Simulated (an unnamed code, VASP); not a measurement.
# Te in VASP and in the unnamed code

```xyz
3
Lattice="3.6609 -2.2419 0.1188 3.6609 2.2419 0.1188 0.0954 0.0000 5.6678" Properties=species:S:1:pos:R:3 pbc="T T T"
Te    5.1847   -0.0161    3.9106
Te    2.2326   -0.0161    1.9948
Te    0.0000    0.0322    0.0000
```

Alike in both runs: task single point; functional PBEsol; k mesh 12 × 12 × 8; occupations gaussian, width 0.1 eV; no spin polarisation.

|  | VASP | unnamed code |
| --- | --- | --- |
| version | VASP 6.6.1 | unnamed code |
| potentials or method | VASP PAW PBE potentials, release 64 (Te) | scalar-relativistic, plane waves, PAW |
| plane-wave cutoff (eV) | 520 | 420 |
| valence electrons in the cell | 18 | 48 |

```csv
,VASP,unnamed code,unnamed code less VASP
gap on the k mesh at the Fermi level (eV),none,none,-
pressure (GPa),1.8,1.7,-0.07
"traceless stress, the component that is largest in VASP (GPa)",-0.68,-0.65,+0.032
rms of the force components (eV/Å),0.288,0.283,-0.0049
```

VASP's potentials were made for PBE, not for PBEsol. Atom by atom the forces differ by 0.005 eV/Å (rms over components). A gap of «none» marks a metal or a gap that the smearing closes. The functional is the same, so the differences come from potentials, cutoffs and numerics. VASP's potentials hold 18 valence electrons a cell and the unnamed code's 48, so a difference there can come from the potentials and not from the codes.

Neither program's run includes spin-orbit coupling.

How long it took:

- unnamed code: 28 s of wall time on 1 thread (processor not recorded), started by `dft run input.yaml --threads 1 --pin off --max-ram 1331MiB --backend cpu --events-out ev --progress --plain --runs-dir out`.

Each time is that of a single run on a shared host, so it is rough. A run may also have computed things that aren't shown. The unnamed code was a development build. These times show the scale of the cost.
